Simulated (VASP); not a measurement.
# WS2 in VASP: further runs, part 2 of 2

VASP 6.6.1. Earlier steps stand in the parts before.

## (3) Relaxation of the atoms, PBEsol

This run uses another cell than the first one, of 60.67 Å³/atom, 0.703 times its volume.

File INCAR:

```
PREC     = Accurate       # precision mode
ENCUT    = 450            # plane-wave cutoff, eV
EDIFF    = 1E-7           # SCF threshold, eV
ISMEAR   = 0              # smearing method
SIGMA    = 0.02           # smearing width, eV
LREAL    = False          # projectors in reciprocal space
LASPH    = True           # aspherical terms in the spheres
NELM     = 120            # most SCF steps
ALGO     = Normal         # electronic algorithm
ISIF     = 2              # what is computed and relaxed
LWAVE    = False          # write WAVECAR
LCHARG   = False          # write CHGCAR
LDIPOL   = True         
IDIPOL   = 3            
DIPOL    = 0.5 0.5 0.500
GGA      = PS             # functional
IBRION   = 2              # ionic algorithm
NSW      = 100            # ionic steps
EDIFFG   = -0.002         # ionic threshold
GGA_COMPAT= False        
NELMIN   = 4            
NELMDL   = -8
```

File KPOINTS:

```
Automatic mesh
0
Gamma
  12 12 1
```

File POSCAR:

```
WS2
1.0
    3.1530000000      0.0000000000      0.0000000000
   -1.5765000000      2.7305780981      0.0000000000
    0.0000000000      0.0000000000     21.1420000000
S W
2 1
Direct
    0.6666666667      0.3333333333      0.4256929335
    0.6666666667      0.3333333333      0.5743070665
    0.3333333333      0.6666666667      0.5000000000
```

Potentials or basis: VASP PAW PBE potentials, release 64 (S, W_sv).

On the command line:

```console
$ cat potpaw_PBE.64/S/POTCAR potpaw_PBE.64/W_sv/POTCAR > POTCAR
$ mpirun -np 1 vasp_std > vasp.out
```

OUTCAR:

```text
PREC = Accurate
   ENCUT = 450
   EDIFF = 1E-7
   ISMEAR = 0
   LREAL = False
   LASPH = True
   NELM = 120
   ISIF = 2
   GGA = PS
   IBRION = 2
   NSW = 100
   EDIFFG = -0.002
   NELMIN = 4
   NELMDL = -8

 ion  position               nearest neighbor table
   1  0.667  0.333  0.426-   3 2.40   3 2.40   3 2.40
   2  0.667  0.333  0.574-   3 2.40   3 2.40   3 2.40
   3  0.333  0.667  0.500-   1 2.40   2 2.40   1 2.40   2 2.40   1 2.40   2 2.40

  LATTYP: Found a hexagonal cell.
 ALAT       =     3.1530000000
 C/A-ratio  =     6.7053599746

  Lattice vectors:

 A1 = (   3.1530000000,   0.0000000000,   0.0000000000)
 A2 = (  -1.5765000000,   2.7305780981,   0.0000000000)
 A3 = (   0.0000000000,   0.0000000000,  21.1420000000)

Analysis of symmetry for initial positions (statically):
=====================================================================
 Subroutine PRICEL returns:
 Original cell was already a primitive cell.

 Routine SETGRP: Setting up the symmetry group for a
 hexagonal supercell.

 Subroutine GETGRP returns: Found 12 space group operations
 (whereof 12 operations were pure point group operations)
 out of a pool of 24 trial point group operations.

The static configuration has the point symmetry D_3h.

Analysis of symmetry for dynamics (positions and initial velocities):
=====================================================================
 Subroutine PRICEL returns:
 Original cell was already a primitive cell.

 Routine SETGRP: Setting up the symmetry group for a
 hexagonal supercell.

 Subroutine GETGRP returns: Found 12 space group operations
 (whereof 12 operations were pure point group operations)
 out of a pool of 24 trial point group operations.

The dynamic configuration has the point symmetry D_3h.

 Subroutine INISYM returns: Found 12 space group operations
 (whereof 12 operations are pure point group operations),
 and found     1 'primitive' translations

[... 125 lines left out ...]
  volume of cell :      182.02
 maximum number of plane-waves:      4033
 NGX is ok and might be reduce to    24
   NGX = 11   NGY = 11   NGZ = 73

 dipolmoment           0.000000      0.000000      0.000000 electrons x Angstroem

--------------------------------------- Ionic step        1  -------------------------------------------

 number of electron      25.9999991 magnetization

 Free energy of the ion-electron system (eV)
  ---------------------------------------------------
  ext. energy  EPLUGINS =         0.00000000
  ---------------------------------------------------
  free energy    TOTEN  =       -25.24700925 eV

  energy without entropy =      -25.24700925  energy(sigma->0) =      -25.24700925

------------------------ aborting loop because EDIFF is reached ----------------------------------------

  FORCE on cell =-STRESS in cart. coord.  units (eV):
  Direction    XX          YY          ZZ          XY          YZ          ZX
  --------------------------------------------------------------------------------------
  -------------------------------------------------------------------------------------
  Total       -0.3520666     -0.3520666     -0.3938831      0.0000000      0.0000000      0.0000000
  in kB       -3.0989226     -3.0989226     -3.4669953      0.0000000      0.0000000      0.0000000
  external PRESSURE =      -3.2216135 kB  Pullay stress =       0.0000000 kB
[... 61 lines left out ...]
--------------------------------------- Ionic step        3  -------------------------------------------

 number of electron      25.9999993 magnetization

 dipolmoment           0.000000      0.000000     -0.000000 electrons x Angstroem

 Free energy of the ion-electron system (eV)
  ---------------------------------------------------
  ext. energy  EPLUGINS =         0.00000000
  ---------------------------------------------------
  free energy    TOTEN  =       -25.24768614 eV

  energy without entropy =      -25.24768614  energy(sigma->0) =      -25.24768614

 E-fermi :  -1.9110     XC(G=0):  -3.6825

 val. band max:       -2.0720161076   @ k =   0.3333   0.3333   0.0000
 cond. band min:      -0.1621668728   @ k =   0.3333   0.3333   0.0000
 fundamental gap:      1.9098492349
 Fermi energy:        -1.9109900135

 k-point     1 :       0.0000    0.0000    0.0000
  band No.  band energies     occupation
      1     -75.9865      2.00000
      2     -40.2582      2.00000
      3     -40.0721      2.00000
      4     -40.0721      2.00000
      5     -16.9372      2.00000
      6     -15.2448      2.00000
[... 359 lines left out ...]
      6     -14.2799      2.00000
[... 9 lines left out ...]
     16       2.0862      0.00000
     17       3.6717      0.00000

------------------------ aborting loop because EDIFF is reached ----------------------------------------

 vacuum level on the upper side and lower side of the slab       (xc-potential included)        -0.113        -0.113

  FORCE on cell =-STRESS in cart. coord.  units (eV):
  Direction    XX          YY          ZZ          XY          YZ          ZX
  --------------------------------------------------------------------------------------
  -------------------------------------------------------------------------------------
  Total       -0.2188378     -0.2188378     -0.0292105     -0.0000000      0.0000000      0.0000000
  in kB       -1.9262303     -1.9262303     -0.2571133     -0.0000000      0.0000000      0.0000000
  external PRESSURE =      -1.3698580 kB  Pullay stress =       0.0000000 kB
[... 18 lines left out ...]
  FREE ENERGIE OF THE ION-ELECTRON SYSTEM (eV)
  ---------------------------------------------------
  free  energy   TOTEN  =       -25.2476861395 eV

  energy  without entropy=      -25.2476861395  energy(sigma->0) =      -25.24768614

 reached required accuracy - stopping structural energy minimisation

 vacuum level on the upper side and lower side of the slab         3.534         3.534
```

OSZICAR:

```text
N       E                     dE             d eps       ncg     rms          rms(c)
DAV:   1     0.178410739669E+03    0.17841E+03   -0.13149E+04   806   0.111E+03
DAV:   2    -0.119444958007E+02   -0.19036E+03   -0.18848E+03   874   0.261E+02
DAV:   3    -0.263204748928E+02   -0.14376E+02   -0.14337E+02   893   0.741E+01
[... 36 lines left out ...]
DAV:   1    -0.252476855932E+02   -0.22627E-06   -0.43720E-05   646   0.328E-02    0.663E-03
DAV:   2    -0.252476858814E+02   -0.28821E-06   -0.21258E-06   749   0.854E-03    0.314E-03
DAV:   3    -0.252476859571E+02   -0.75614E-07   -0.29965E-08   374   0.135E-03    0.185E-03
DAV:   4    -0.252476861031E+02   -0.14607E-06   -0.25912E-08   422   0.981E-04    0.225E-04
DAV:   5    -0.252476861395E+02   -0.36346E-07   -0.52980E-09   326   0.495E-04
   3 F= -.25247686E+02 E0= -.25247686E+02  d E =-.676886E-03
```

Wall time 2.2 min (1 thread of Intel Xeon Platinum 8488C (Sapphire Rapids), shared host); peak memory 0.31 GiB.

Results:

| Quantity | Value |
| --- | --- |
| Free energy | -25.2477 eV |
| Energy gained by relaxing | 0.2 meV/atom |
| Ionic steps | 3 |
| Band gap on the k mesh | 1.91 eV, direct |

Step by step:
| step | energy change (eV) | largest force (eV/Å) | pressure (GPa) |
| --- | --- | --- | --- |
| 1 | 0.0000 | 0.1164 | -0.32 |
| 2 | -0.0007 | 0.0028 | -0.14 |
| 3 | -0.0007 | 0.0002 | -0.14 |

Final structure:
```xyz
3
Lattice="3.1530 0.0000 0.0000 -1.5765 2.7306 0.0000 0.0000 0.0000 21.1420" Properties=species:S:1:pos:R:3 pbc="T T T"
S     1.5765    0.9102    9.0058
S     1.5765    0.9102   12.1362
W     0.0000    1.8204   10.5710
```

Caveat: the PAW data sets were made with another functional, which shifts forces and pressure a little; spin-orbit coupling is left out, which moves the levels of the heavy elements.
